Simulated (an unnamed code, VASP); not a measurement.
**One calculation of Sr, two programs**

```
Sr
1.0
     0.00000    2.81417    3.04235
     3.27053    0.00000    3.04235
     3.27053    2.81417    0.00000
Sr
1
Direct
  0.00000 0.00000 0.00000
```

Change from the starting cell: strain +0.0750 x Voigt [1, -1, 0, 0, 0, 0], atoms carried along.

Alike in both runs: task single point; functional PBEsol; k mesh 10 × 10 × 10; occupations gaussian, width 0.03 eV; no spin polarisation.

|  | VASP | unnamed code |
| --- | --- | --- |
| version | VASP 6.6.1 | unnamed code |
| potentials or method | VASP PAW PBE potentials, release 64 (Sr_sv) | scalar-relativistic, plane waves, PAW |
| plane-wave cutoff (eV) | 520 | 420 |
| valence electrons in the cell | 10 | 10 |

```tsv
	VASP	unnamed code	unnamed code less VASP
gap on the k mesh at the Fermi level (eV)	none	none	-
pressure (GPa)	-0.9	-0.9	-0.01
traceless stress, the component that is largest in VASP (GPa)	-0.55	-0.55	-0.001
```

VASP's potentials were made for PBE, not for PBEsol. A gap of «none» marks a metal or a gap that the smearing closes.

Cost of the runs:

- unnamed code: 3.9 s of wall time on 1 thread of an Arm Neoverse V1, started by `dft run input.yaml --threads 1 --pin off --max-ram 2560MiB --backend cpu --events-out ev --progress --plain --runs-dir out`.

Each time is that of a single run on a shared host, so it is rough. A time includes anything else that the run computed. The unnamed code was a development build.
